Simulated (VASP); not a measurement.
# MgSi15C15 (a cell with a defect) in VASP: notebook

The runs below take MgSi15C15 (a cell with a defect) through single point, with PBE.

All numbers are computed with VASP 6.6.1; they aren't measurements. Logs are shortened: lines on timing, memory, paths and dates and some standing lists are left out, and cuts for length are marked.

## 1. The cell of the first run

The cell holds a defect, 31 atoms: a = 6.188 Å, b = 6.188 Å, c = 10.129 Å, α = 90.00°, β = 90.00°, γ = 120.00°.

## 2. Single point, PBE

The input, INCAR:

```
ALGO = Normal
EDIFF = 1E-6
ENCUT = 520
GGA = PE
GGA_COMPAT = False
ISIF = 2
ISMEAR = -1
LASPH = True
LCHARG = True
LELF = True
LREAL = Auto
LVHAR = True
LWAVE = False
NBANDS = 82
NELECT = 120.0
NELM = 120
PREC = Accurate
SIGMA = 0.01
```

The input, KPOINTS:

```
Automatic mesh
0
Gamma
  1 1 1
  0.25 0.25 0.25
```

The input, POSCAR:

```
MgSi15C15
1.0
    6.1879230300      0.0000000600      0.0000000000
   -3.0939615600      5.3588985100      0.0000000000
    0.0000000000      0.0000000000     10.1287833600
Si Mg C
15 1 15
Direct
    0.3411799554      0.1713322202      0.9397914499
    0.0011747376     -0.0034469770      0.7393871242
   -0.0011685115      0.0026352431      0.1837359862
    0.3349356450      0.6664000024      0.9375460667
    0.1847217013      0.7987945622      0.4239598032
    0.0066638845      0.5050950292      0.6893364930
   -0.0043519923      0.4910775965      0.1857246752
    0.8328492332      0.1686656219      0.9406144511
    0.6702473742      0.3454775186      0.4329762859
    0.4997986448     -0.0029129176      0.6873380299
    0.5000705304      0.0064544925      0.1844222483
    0.8312381546      0.6578387226      0.9418452998
    0.6047921620      0.7994331215      0.4226642873
    0.5066350150      0.5093141743      0.6889102819
    0.4896348668      0.4921974107      0.1846455723
    0.1596178044      0.3137788460      0.4426085385
    0.3434555399      0.1725701611      0.7474344875
    0.1590471164      0.3272407543      0.2397254353
   -0.0004495019     -0.0029998702     -0.0056713623
    0.3374482059      0.6683300632      0.7503250617
    0.1623121960      0.8328543603      0.2460122713
   -0.0130205282      0.5147313381      0.5074220484
    0.0020122148      0.5003987284     -0.0004865342
    0.8337987045      0.1675842430      0.7473684381
    0.6637579764      0.3364683912      0.2482627884
    0.5023561408      0.0124475151      0.5003485433
    0.4999486725      0.0001505851     -0.0008287274
    0.8336109428      0.6579126183      0.7542638369
    0.6615764935      0.8324781580      0.2446220747
    0.5363163265      0.5256856353      0.5073213453
    0.5009453468      0.5019061221     -0.0008429443
```

Potentials or basis: VASP PAW PBE potentials, release 64 (Si, Mg, C).

Started as:

```
cat potpaw_PBE.64/Si/POTCAR potpaw_PBE.64/Mg/POTCAR potpaw_PBE.64/C/POTCAR > POTCAR
mpirun -np 1 vasp_std > vasp.out
```

OUTCAR:

```text
EDIFF = 1E-6
   ENCUT = 520
   GGA = PE
   ISIF = 2
   ISMEAR = -1
   LASPH = True
   LREAL = Auto
   NELECT = 120.0
   NELM = 120
   PREC = Accurate

 ion  position               nearest neighbor table
   1  0.341  0.171  0.940-  27 1.87  31 1.87  19 1.91  17 1.95   2 2.73  15 3.02  12 3.02  11 3.02
                             8 3.05   3 3.08   4 3.08   4 3.11  10 3.12  14 3.12   8 3.14
   2  0.001  0.997  0.739-  24 1.82  28 1.82  17 1.84  19 2.58   1 2.73   8 2.74  12 2.74  14 3.08
                             6 3.10  10 3.13  10 3.15
   3  0.999  0.003  0.184-  18 1.83  21 1.89  29 1.91  19 1.92   7 3.03  15 3.03   8 3.04  12 3.07
                             1 3.08  11 3.09  11 3.10  16 3.11
   4  0.335  0.666  0.938-  31 1.88  23 1.89  27 1.89  20 1.90  15 3.06   6 3.07  14 3.07   1 3.08
                            12 3.09  10 3.09   8 3.09  11 3.09   8 3.09  12 3.10   7 3.10   1 3.11
   5  0.185  0.799  0.424-  22 1.78  21 1.83  26 1.90  13 2.60   7 2.93  16 2.93  11 2.97   9 3.01
                             6 3.12  16 3.27
   6  0.007  0.505  0.689-  22 1.85  28 1.87  20 1.88  24 1.90  10 3.05   4 3.07  14 3.08   2 3.10
                            12 3.10  14 3.11  16 3.11   8 3.12   5 3.12  10 3.14
   7  0.996  0.491  0.186-  18 1.84  23 1.89  25 1.89  21 1.93   5 2.93   8 3.02   3 3.03  11 3.03
                            12 3.04  15 3.05   9 3.05   4 3.10  15 3.13  16 3.18
   8  0.833  0.169  0.941-  23 1.88  27 1.88  19 1.89  24 1.96   2 2.74   7 3.02  12 3.03   3 3.04
                            11 3.05   1 3.05   4 3.09   4 3.09   6 3.12  10 3.13   1 3.14
   9  0.670  0.345  0.433-  30 1.85  22 1.86  25 1.87  26 1.91   5 3.01  13 3.03   7 3.05  16 3.07
                            15 3.07  11 3.10  14 3.13  16 3.13
  10  0.500  0.997  0.687-  20 1.87  17 1.88  24 1.89  26 1.90  14 3.04   6 3.05   4 3.09   1 3.12
                             8 3.13   2 3.13   6 3.14  13 3.15   2 3.15  14 3.15
  11  0.500  0.006  0.184-  27 1.88  25 1.88  29 1.90  21 1.91  13 2.95   5 2.97   1 3.02   7 3.03
                            15 3.04   8 3.05   3 3.09   4 3.09   3 3.10   9 3.10
  12  0.831  0.658  0.942-  23 1.85  31 1.86  19 1.89  28 1.90   2 2.74   1 3.02   8 3.03   7 3.04
                            15 3.07   3 3.07   4 3.09  14 3.10   4 3.10   6 3.10
  13  0.605  0.799  0.423-  30 1.75  29 1.83  26 1.90   5 2.60  16 2.90  15 2.93  11 2.95   9 3.03
                            14 3.13  10 3.15  16 3.32
  14  0.507  0.509  0.689-  30 1.85  20 1.87  28 1.88  17 1.90  10 3.04   4 3.07   2 3.08   6 3.08
                            12 3.10   6 3.11  16 3.11   1 3.12  13 3.13   9 3.13  10 3.15
  15  0.490  0.492  0.185-  18 1.86  31 1.88  25 1.88  29 1.92  13 2.93   1 3.02   3 3.03  11 3.04
                             7 3.05   4 3.06  12 3.07   9 3.07   7 3.13  16 3.16
  16  0.160  0.314  0.443-  18 2.06  22 2.11  30 2.13  13 2.90   5 2.93   9 3.07   3 3.11   6 3.11
                            14 3.11   9 3.13  15 3.16   7 3.18   5 3.27  13 3.32
  17  0.343  0.173  0.747-   2 1.84  10 1.88  14 1.90   1 1.95
  18  0.159  0.327  0.240-   3 1.83   7 1.84  15 1.86  16 2.06
  19  1.000  0.997  0.994-   8 1.89  12 1.89   1 1.91   3 1.92   2 2.58
  20  0.337  0.668  0.750-  14 1.87  10 1.87   6 1.88   4 1.90
  21  0.162  0.833  0.246-   5 1.83   3 1.89  11 1.91   7 1.93
  22  0.987  0.515  0.507-   5 1.78   6 1.85   9 1.86  16 2.11
  23  0.002  0.500  1.000-  12 1.85   8 1.88   7 1.89   4 1.89
  24  0.834  0.168  0.747-   2 1.82  10 1.89   6 1.90   8 1.96
  25  0.664  0.336  0.248-   9 1.87  15 1.88  11 1.88   7 1.89
  26  0.502  0.012  0.500-  13 1.90  10 1.90   5 1.90   9 1.91
[... 206 lines left out ...]
   GGA     = PE    functional components
   LHFCALC =     F    Hartree Fock is set to
   AEXX    =    0.0000 exact exchange contribution
   IVDW    =     0    specifies the selected vdW correction
   LEPSILON=     F    determine dielectric tensor
   LRPA    =     F    only Hartree local field effects (RPA)
 non-spin polarized calculation
  energy-cutoff  :      520.00
  volume of cell :      335.88
 maximum number of plane-waves:      9024
 NGX is ok and might be reduce to    48
   NGX = 23   NGY = 23   NGZ = 37

 number of electron     119.9999999 magnetization

 Free energy of the ion-electron system (eV)
  ---------------------------------------------------
  ext. energy  EPLUGINS =         0.00000000
  ---------------------------------------------------
  free energy    TOTEN  =      -243.96232960 eV

  energy without entropy =     -243.96232960  energy(sigma->0) =     -243.96232960

 E-fermi :   7.6613     XC(G=0): -11.0253

 val. band max:        7.4074946469   @ k =   0.2500   0.5000   0.2500
 cond. band min:       8.2152082389   @ k =   0.2500   0.2500   0.2500
 fundamental gap:      0.8077135920
 Fermi energy:         7.6613431739

 k-point     1 :       0.2500    0.2500    0.2500
  band No.  band energies     occupation
      1      -6.9316      2.00000
      2      -6.3674      2.00000
      3      -5.9804      2.00000
      4      -5.8382      2.00000
      5      -5.4094      2.00000
      6      -5.3345      2.00000
[... 439 lines left out ...]
     71      12.7590      0.00000
     72      12.8975      0.00000
 [bands above 72 left out]

------------------------ aborting loop because EDIFF is reached ----------------------------------------

  FORCE on cell =-STRESS in cart. coord.  units (eV):
  Direction    XX          YY          ZZ          XY          YZ          ZX
  --------------------------------------------------------------------------------------
  -------------------------------------------------------------------------------------
  Total      -12.0017549    -21.0472059     -5.2198834     -1.5862852      2.1387380      0.9517898
  in kB      -57.2502799   -100.3985201    -24.8996742     -7.5668327     10.2021204      4.5401888
  external PRESSURE =     -60.8494914 kB  Pullay stress =       0.0000000 kB

 VOLUME and BASIS-vectors are now :
 -----------------------------------------------------------------------------
  energy-cutoff  :      520.00
  volume of cell :      335.88
      direct lattice vectors                 reciprocal lattice vectors
     6.187923030  0.000000060  0.000000000     0.161605112  0.093302757  0.000000000
    -3.093961560  5.358898510  0.000000000    -0.000000002  0.186605511  0.000000000
     0.000000000  0.000000000 10.128783360     0.000000000  0.000000000  0.098728541

 POSITION                                       TOTAL-FORCE (eV/Angst)
 -----------------------------------------------------------------------------------
      1.58110      0.91815      9.51894        -0.127910     -0.005469      0.015955
     -3.07603      5.34043      7.48909         0.255492     -0.117859     -0.025171
      6.17254      0.01412      1.86102        -0.100946     -0.061747      0.057634
      0.01074      3.57117      9.49620        -0.138750      0.082558     -0.034491
     -1.32840      4.28066      4.29420         0.184811     -0.123040      0.249418
     -1.52151      2.70675      6.98214         0.066694     -0.052941     -0.065836
[... 23 lines left out ...]
      1.69223      2.81710      5.13855         0.047269     -0.259045      0.056805
      1.54693      2.68966     10.12025         0.022693     -0.072688      0.036764
 -----------------------------------------------------------------------------------
    total drift:                               -0.006415     -0.018197      0.006165

  FREE ENERGIE OF THE ION-ELECTRON SYSTEM (eV)
  ---------------------------------------------------
  free  energy   TOTEN  =      -243.9623296033 eV

  energy  without entropy=     -243.9623296033  energy(sigma->0) =     -243.96232960
```

OSZICAR:

```text
N       E                     dE             d eps       ncg     rms          rms(c)
DAV:   1     0.355920109137E+03    0.35592E+03   -0.54313E+04   984   0.131E+03
DAV:   2    -0.230711766514E+03   -0.58663E+03   -0.55931E+03  1204   0.230E+02
DAV:   3    -0.272026881772E+03   -0.41315E+02   -0.40975E+02  1216   0.590E+01
DAV:   4    -0.272967342940E+03   -0.94046E+00   -0.93772E+00  1240   0.986E+00
DAV:   5    -0.272991856806E+03   -0.24514E-01   -0.24485E-01  1224   0.159E+00    0.341E+01
DAV:   6    -0.244833605412E+03    0.28158E+02   -0.89900E+01  1120   0.235E+01    0.150E+01
DAV:   7    -0.244137792149E+03    0.69581E+00   -0.84075E+00  1208   0.791E+00    0.671E+00
DAV:   8    -0.243984516010E+03    0.15328E+00   -0.82784E-01  1200   0.281E+00    0.246E+00
DAV:   9    -0.243960084397E+03    0.24432E-01   -0.15963E-01  1152   0.125E+00    0.553E-01
DAV:  10    -0.243961545637E+03   -0.14612E-02   -0.19687E-02  1152   0.437E-01    0.287E-01
DAV:  11    -0.243962100896E+03   -0.55526E-03   -0.16144E-03  1248   0.153E-01    0.128E-01
DAV:  12    -0.243962296380E+03   -0.19548E-03   -0.52706E-04  1152   0.801E-02    0.483E-02
DAV:  13    -0.243962328116E+03   -0.31736E-04   -0.10760E-04  1256   0.351E-02    0.145E-02
DAV:  14    -0.243962328684E+03   -0.56779E-06   -0.13526E-05  1200   0.128E-02    0.649E-03
DAV:  15    -0.243962329603E+03   -0.91962E-06   -0.29736E-06   872   0.594E-03
   1 F= -.24396233E+03 E0= -.24396233E+03  d E =-.124279E-11
```

Run time: 9 min. Hardware: 1 thread of Intel Xeon 8259CL, shared host; peak memory 0.49 GiB.

Results:

```yaml
Free_energy: -243.9623 eV
Largest_force: 0.394 eV/Å
```

Forces on the atoms (eV/Å):
```
Si  -0.128 -0.005  0.016
Si   0.255 -0.118 -0.025
Si  -0.101 -0.062  0.058
Si  -0.139  0.083 -0.034
Si   0.185 -0.123  0.249
Si   0.067 -0.053 -0.066
Si  -0.215  0.196 -0.097
Si  -0.148  0.086 -0.078
Si   0.195 -0.119  0.050
Si   0.089 -0.027 -0.078
Si  -0.065  0.045  0.036
Si  -0.103  0.100 -0.079
Si  -0.074  0.328 -0.023
Si   0.064 -0.054  0.009
Si   0.024  0.051  0.030
Mg   0.021 -0.034  0.052
C   -0.181 -0.027 -0.001
C    0.291 -0.247 -0.099
C    0.114 -0.023  0.045
C   -0.170  0.060  0.046
C    0.084 -0.135 -0.071
C   -0.177  0.308 -0.157
C    0.105 -0.027  0.049
C   -0.270  0.253  0.017
C    0.124 -0.111 -0.040
C   -0.007 -0.042 -0.105
C    0.096 -0.085 -0.002
C   -0.154  0.160  0.162
C    0.148 -0.044  0.042
C    0.047 -0.259  0.057
C    0.023 -0.073  0.037
```

Caveat: the k points lie up to 0.59 Å⁻¹ apart; the cell carries a net charge on a neutralising background, which shifts energy and pressure; the cell is charged against a uniform background, so pressure and absolute levels hang on convention.

## 3. Single point, PBE

The input, INCAR:

```
PREC = Accurate
ENCUT = 520
EDIFF = 1E-6
ISMEAR = -1
SIGMA = 0.01
LREAL = Auto
LASPH = T
NELM = 120
ALGO = Normal
ISIF = 2
LWAVE = F
LCHARG = F
GGA = PE
NBANDS = 82
NELECT = 120.0
GGA_COMPAT = F
```

KPOINTS is that of step 2.

The input, POSCAR:

```
MgSi15C15
1.0
    6.1879230300      0.0000000600      0.0000000000
   -3.0939615600      5.3588985100      0.0000000000
    0.0000000000      0.0000000000     10.1287833600
Si Mg C
15 1 15
Direct
    0.3284707892      0.1713169187      0.9337890509
   -0.0262213684     -0.0321903835      0.6978332687
   -0.0054270759      0.0056528408      0.1841698982
    0.3361401669      0.6684952091      0.9393542800
    0.1284766953      0.7874709671      0.4355938757
    0.0112411579      0.4874244202      0.6920937837
   -0.0007376822      0.4962838903      0.1884919375
    0.8299403783      0.1621633529      0.9387826417
    0.7106734942      0.3664062594      0.4359321197
    0.4966485251      0.0013011947      0.6859938408
    0.4840914289      0.0118018602      0.1829793307
    0.8392278811      0.6604618361      0.9466469623
    0.6267696241      0.8652389952      0.4147264139
    0.5332387941      0.5260739614      0.6978649606
    0.4883123441      0.4994151253      0.1844691444
    0.2022633304      0.2885630293      0.4468827932
    0.3285529949      0.1718336293      0.7328989807
    0.1616870450      0.3303412048      0.2460613394
   -0.0024733774     -0.0025501509     -0.0019912559
    0.3452847545      0.6702780380      0.7490246094
    0.1497963103      0.8318668440      0.2520833855
    0.0210763669      0.4788469112      0.5098743666
    0.0017851013      0.4941929755      0.0030221794
    0.8268849983      0.1528078856      0.7490310268
    0.6649269416      0.3469541281      0.2523227034
    0.4712925669      0.0240707995      0.5000442620
    0.4942016501      0.0064263151     -0.0038865477
    0.8510258138      0.6512418443      0.7643581391
    0.6489071265      0.8420917009      0.2383660420
    0.7702257469      0.7321595933      0.5125533655
    0.5019148713      0.5016693197     -0.0016249731
```

Potentials or basis: VASP PAW PBE potentials, release 64 (Si, Mg, C).

Started as:

```
cat potpaw_PBE.64/Si/POTCAR potpaw_PBE.64/Mg/POTCAR potpaw_PBE.64/C/POTCAR > POTCAR
mpirun -np 1 vasp_std > vasp.out
```

It took 9 min on 1 thread of Intel Xeon 8259CL, shared host; peak memory 0.47 GiB.

The run converged. Its results:

- Free energy: -240.8750 eV
- Largest force: 0.391 eV/Å

Forces on the atoms (eV/Å):
```
Si  -0.087  0.046 -0.009
Si   0.252 -0.037 -0.083
Si   0.018  0.024  0.045
Si  -0.134  0.053 -0.021
Si   0.287  0.111  0.206
Si   0.098 -0.048 -0.135
Si  -0.126  0.112 -0.113
Si  -0.085  0.068  0.018
Si   0.022 -0.340  0.143
Si   0.031 -0.083 -0.035
Si  -0.102  0.090  0.019
Si  -0.130  0.030 -0.051
Si  -0.134  0.135 -0.342
Si   0.130 -0.185 -0.035
Si  -0.049 -0.114  0.024
Mg   0.042 -0.007  0.024
C   -0.201  0.086  0.090
C    0.339 -0.046 -0.046
C    0.050 -0.070  0.063
C   -0.240  0.112 -0.035
C    0.095 -0.067 -0.161
C   -0.190  0.023  0.048
C    0.227  0.053 -0.054
C   -0.152  0.269 -0.085
C    0.052 -0.167 -0.090
C   -0.161  0.138 -0.137
C   -0.060 -0.150  0.069
C   -0.125 -0.063  0.142
C    0.111  0.094  0.254
C    0.203 -0.014  0.260
C    0.020 -0.054  0.027
```

Levels at points of the mesh, in eV from the Fermi level:
```tsv
k point	band 56	band 57	band 58	band 59	band 60	band 61	band 62	band 63	band 64	band 65
(0.25, 0.25, 0.25)	-1.64	-1.48	-1.25	-0.82	-0.39	0.61	1.71	2.10	2.33	3.25
```

Caveat: the k points lie up to 0.59 Å⁻¹ apart; the cell carries a net charge on a neutralising background, which shifts energy and pressure; the cell is charged against a uniform background, so pressure and absolute levels hang on convention.
